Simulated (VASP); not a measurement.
Li4NbO4: single point with PBEsol

The system is Li4NbO4.

```
Li Nb O
1.0
    -3.81195    3.81195    1.63010
     3.81195   -3.81195    1.63010
     3.81195    3.81195   -1.63010
Li Nb O
4 1 4
Direct
  0.44040 0.07764 0.51804
  0.84267 0.33415 0.17683
  0.15733 0.66585 0.82317
  0.66585 0.84267 0.50852
  0.00000 0.00000 0.00000
  0.75893 0.07971 0.83864
  0.92029 0.75893 0.67922
  0.07971 0.24107 0.32078
  0.24107 0.92029 0.16136
```

This cell differs from its parent crystal: atom 1 (Li) moved by -0.608 Å along [1 0 0] and -0.810 Å along [0 1 0].

```yaml
Program: VASP 6.6.1
Task: single point
Functional: PBEsol
Potentials_or_basis: VASP PAW PBE potentials, release 64 (Li_sv, Nb_sv, O)
Cutoff: 520 eV
k_mesh: 10 × 10 × 10
Occupations: gaussian, width 0.05 eV
Spin: no spin polarisation
Dipole_correction: no
Further_INCAR_settings: ALGO = Normal; EDIFF = 1e-06; NBANDS = 34
```

```
Largest force          : 1.685 eV/Å
Band gap on the k mesh : zero (an odd number of electrons rules out a gap without spin polarisation)
```

Forces on the atoms (eV/Å):
```
Li   1.298 -1.076  0.000
Li  -0.386 -0.308  0.000
Li   0.483  0.626  0.000
Li  -1.035  0.831  0.000
Nb   0.086  0.880  0.000
O    0.067 -1.232  0.000
O   -0.555  0.776  0.000
O    0.325 -0.959  0.000
O   -0.282  0.461  0.000
```

Levels at points of the mesh, in eV from the Fermi level:
| k point | band 23 | band 24 | band 25 | band 26 | band 27 | band 28 |
| --- | --- | --- | --- | --- | --- | --- |
| (0.00, 0.00, 0.00) | -1.86 | -1.75 | -1.57 | 2.76 | 3.00 | 3.19 |
| (0.50, 0.00, 0.00) | -1.97 | -1.86 | 1.62 | 1.90 | 3.32 | 4.15 |
| (0.50, 0.00, 0.50) | -2.02 | -1.84 | 1.73 | 1.90 | 3.39 | 4.22 |
| (0.50, 0.50, 0.00) | -1.94 | -1.85 | -1.65 | 2.75 | 2.99 | 3.15 |
| (0.00, 0.00, 0.50) | -2.13 | -1.95 | -1.85 | 2.73 | 3.00 | 3.24 |
| (0.50, 0.50, 0.50) | -2.08 | -2.04 | -1.52 | 2.41 | 2.79 | 3.01 |

Run time: 11 min on 1 thread of Intel(R) Xeon(R) 6975P-C (Granite Rapids), on a shared host, peak memory 0.8 GiB.

Caveat: the cell differs from its parent crystal (atom 1 (Li) moved by -0.608 Å along [1 0 0] and -0.810 Å along [0 1 0]); the PAW data sets were made with another functional, which shifts forces and pressure a little; an odd number of electrons without spin polarisation forces a metal; a magnetic or distorted state may lie lower.
